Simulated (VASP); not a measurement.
# MoP in VASP: a series of runs, part 2 of 2

VASP 6.6.1.

### Step 3. Single point, PBEsol

The input, INCAR:

```
SYSTEM = MoP
PREC = Accurate ; ENCUT = 520
EDIFF = 1E-6 ; ISMEAR = 0
SIGMA = 0.1 ; LREAL = .FALSE.
LASPH = .TRUE. ; NELM = 100
ALGO = Normal ; ISIF = 2
LWAVE = .FALSE. ; LCHARG = .FALSE.
LDIPOL = .TRUE. ; IDIPOL = 3
DIPOL = 0.5 0.5 0.500 ; GGA = PS
NBANDS = 38
```

The input, KPOINTS:

```
Automatic mesh
0
G
  9 9 1
  0 0 0
```

The input, POSCAR:

```
MoP
1.0
    3.1741350964      0.0000000000      0.0000000000
    0.0000000000      3.2062346802      0.0000000000
    0.0000000000      0.0000000000     23.4789215949
Mo P
3 3
Direct
    0.0000000000      0.5000000000      0.3620268489
    0.0000000000      0.0000000000      0.4802895498
    0.0000000000      0.5000000000      0.5969874153
    0.5000000000      0.0000000000      0.4014477492
    0.5000000000      0.5000000000      0.5201219305
    0.5000000000      0.0000000000      0.6410532360
```

Potentials or basis: VASP PAW PBE potentials, release 64 (Mo_sv, P).

On the command line:

```bash
$ cat potpaw_PBE.64/Mo_sv/POTCAR potpaw_PBE.64/P/POTCAR > POTCAR
$ mpirun -np 1 vasp_std > vasp.out
```

OUTCAR:

```text
SYSTEM = MoP
   PREC = Accurate
   ENCUT = 520
   EDIFF = 1E-6
   ISMEAR = 0
   LREAL = .FALSE.
   LASPH = .TRUE.
   NELM = 100
   ISIF = 2
   GGA = PS

 ion  position               nearest neighbor table
   1  0.000  0.500  0.362-   4 2.44   4 2.44   4 2.44   4 2.44   2 3.21   2 3.21
   2  0.000  0.000  0.480-   4 2.44   4 2.44   5 2.44   5 2.44   5 2.44   5 2.44   3 3.17   3 3.17
                             1 3.21   1 3.21
   3  0.000  0.500  0.597-   5 2.40   5 2.40   6 2.48   6 2.48   6 2.48   6 2.48   2 3.17   2 3.17

   4  0.500  0.000  0.401-   2 2.44   2 2.44   1 2.44   1 2.44   1 2.44   1 2.44
   5  0.500  0.500  0.520-   3 2.40   3 2.40   2 2.44   2 2.44   2 2.44   2 2.44
   6  0.500  0.000  0.641-   3 2.48   3 2.48   3 2.48   3 2.48

  LATTYP: Found a simple orthorhombic cell.
 ALAT       =     3.1741350964
 B/A-ratio  =     1.0101128600
 C/A-ratio  =     7.3969509431

  Lattice vectors:

 A1 = (   3.1741350964,   0.0000000000,   0.0000000000)
 A2 = (   0.0000000000,   3.2062346802,   0.0000000000)
 A3 = (   0.0000000000,   0.0000000000,  23.4789215949)

Analysis of symmetry for initial positions (statically):
=====================================================================
 Subroutine PRICEL returns:
 Original cell was already a primitive cell.

 Routine SETGRP: Setting up the symmetry group for a
 simple orthorhombic supercell.

 Subroutine GETGRP returns: Found  4 space group operations
 (whereof  4 operations were pure point group operations)
 out of a pool of  8 trial point group operations.

The static configuration has the point symmetry C_2v.

Analysis of symmetry for dynamics (positions and initial velocities):
=====================================================================
 Subroutine PRICEL returns:
 Original cell was already a primitive cell.

 Routine SETGRP: Setting up the symmetry group for a
 simple orthorhombic supercell.

[... 138 lines left out ...]
   AEXX    =    0.0000 exact exchange contribution
   IVDW    =     0    specifies the selected vdW correction
   LEPSILON=     F    determine dielectric tensor
   LRPA    =     F    only Hartree local field effects (RPA)
 non-spin polarized calculation
 Gauss-broadening in eV      SIGMA  =   0.10
  energy-cutoff  :      520.00
  volume of cell :      238.95
 maximum number of plane-waves:      6496
 NGX is ok and might be reduce to    24

 dipolmoment           0.000000      0.000000     -0.060537 electrons x Angstroem

 number of electron      57.0000007 magnetization

 dipolmoment           0.000000      0.000000      0.048387 electrons x Angstroem

 Free energy of the ion-electron system (eV)
  ---------------------------------------------------
  ext. energy  EPLUGINS =         0.00000000
  ---------------------------------------------------
  free energy    TOTEN  =       -53.83327733 eV

  energy without entropy =      -53.81071439  energy(sigma->0) =      -53.82199586

 E-fermi :   1.0937     XC(G=0):  -5.3985

 val. band max:        1.0761763129   @ k =   0.1111   0.2222   0.0000
 cond. band min:       1.0954423183   @ k =   0.0000   0.4444   0.0000
 fundamental gap:      0.0192660054
 Fermi energy:         1.0937012692

 k-point     1 :       0.0000    0.0000    0.0000
  band No.  band energies     occupation
      1     -60.0178      2.00000
      2     -59.8921      2.00000
      3     -59.5870      2.00000
      4     -34.2708      2.00000
      5     -34.1459      2.00000
      6     -34.0623      2.00000
[... 973 lines left out ...]
     37       5.2636      0.00000
     38       5.6150      0.00000

 [... further k-points ...]

------------------------ aborting loop because EDIFF is reached ----------------------------------------

 vacuum level on the upper side and lower side of the slab       (xc-potential included)         0.248        -0.594

  FORCE on cell =-STRESS in cart. coord.  units (eV):
  Direction    XX          YY          ZZ          XY          YZ          ZX
  --------------------------------------------------------------------------------------
  -------------------------------------------------------------------------------------
  Total       -3.7527820     -4.7529201     -2.2062995      0.0000000      0.0000000      0.0000000
  in kB      -25.1631530    -31.8692785    -14.7936788      0.0000000      0.0000000      0.0000000
  external PRESSURE =     -23.9420368 kB  Pullay stress =       0.0000000 kB

 VOLUME and BASIS-vectors are now :
 -----------------------------------------------------------------------------
  energy-cutoff  :      520.00
  volume of cell :      238.95
      direct lattice vectors                 reciprocal lattice vectors
     3.174135096  0.000000000  0.000000000     0.315046452  0.000000000  0.000000000
     0.000000000  3.206234680  0.000000000     0.000000000  0.311892328  0.000000000
     0.000000000  0.000000000 23.478921595     0.000000000  0.000000000  0.042591394

 POSITION                                       TOTAL-FORCE (eV/Angst)
 -----------------------------------------------------------------------------------
      0.00000      1.60312      8.50000         0.000000      0.000000      1.986521
      0.00000      0.00000     11.27668         0.000000      0.000000     -0.317562
      0.00000      1.60312     14.01662         0.000000      0.000000      0.026824
      1.58707      0.00000      9.42556         0.000000      0.000000     -1.717100
      1.58707      1.60312     12.21190         0.000000      0.000000     -0.003513
      1.58707      0.00000     15.05124         0.000000      0.000000      0.024830
 -----------------------------------------------------------------------------------
    total drift:                                0.000000      0.000000      0.000279

  FREE ENERGIE OF THE ION-ELECTRON SYSTEM (eV)
  ---------------------------------------------------
  free  energy   TOTEN  =       -53.8332773278 eV

  energy  without entropy=      -53.8107143905  energy(sigma->0) =      -53.82199586

 vacuum level on the upper side and lower side of the slab         6.269         5.402
```

OSZICAR:

```text
N       E                     dE             d eps       ncg     rms          rms(c)
DAV:   1     0.458449640272E+03    0.45845E+03   -0.32509E+04  2444   0.129E+03
DAV:   2    -0.356608509644E+02   -0.49411E+03   -0.48372E+03  2276   0.345E+02
DAV:   3    -0.572496872637E+02   -0.21589E+02   -0.20925E+02  2370   0.631E+01
[... 25 lines left out ...]
DAV:  29    -0.538332578991E+02   -0.93067E-05   -0.72325E-07  1568   0.222E-03    0.274E-03
DAV:  30    -0.538332679995E+02   -0.10100E-04   -0.61333E-07  1510   0.257E-03    0.285E-03
DAV:  31    -0.538332724094E+02   -0.44099E-05   -0.26596E-07  1448   0.135E-03    0.165E-03
DAV:  32    -0.538332764426E+02   -0.40332E-05   -0.39848E-07  1498   0.145E-03    0.820E-04
DAV:  33    -0.538332773278E+02   -0.88516E-06   -0.48099E-08  1278   0.683E-04
   1 F= -.53833277E+02 E0= -.53821996E+02  d E =-.225629E-01
```

stdout:

```text
POSCAR found type information on POSCAR MoP
 POSCAR found :  2 types and       6 ions
 scaLAPACK will be used
 -----------------------------------------------------------------------------
|                                                                             |
|                                                                             |
|     You enforced a specific xc type in the INCAR file but a different       |
|     I HOPE YOU KNOW WHAT YOU ARE DOING!                                     |
|                                                                             |
 -----------------------------------------------------------------------------

 LDA part: xc-table for (Slater+PW92), standard interpolation
 POSCAR, INCAR and KPOINTS ok, starting setup
 FFT: planning ... GRIDC
 FFT: planning ... GRID_SOFT
 FFT: planning ... GRID
 WAVECAR not read
 entering main loop
```

It took 6.8 min on 1 thread of Intel Xeon Platinum 8259CL at 2.50GHz (Skylake/Cascade Lake), shared host; peak memory 0.41 GiB.

What came out:

```yaml
Free_energy: -53.8333 eV
Largest_force: 1.987 eV/Å
Band_gap_on_the_k_mesh: zero (an odd number of electrons rules out a gap without spin polarisation)
```

Forces in eV/Å, atoms in the order of the input:
```
Mo   0.000  0.000  1.987
Mo   0.000  0.000 -0.318
Mo   0.000  0.000  0.027
P    0.000  0.000 -1.717
P    0.000  0.000 -0.004
P    0.000  0.000  0.025
```

Caveat: the PAW data sets were made with another functional, which shifts forces and pressure a little; an odd number of electrons without spin polarisation forces a metal; a magnetic or distorted state may lie lower.
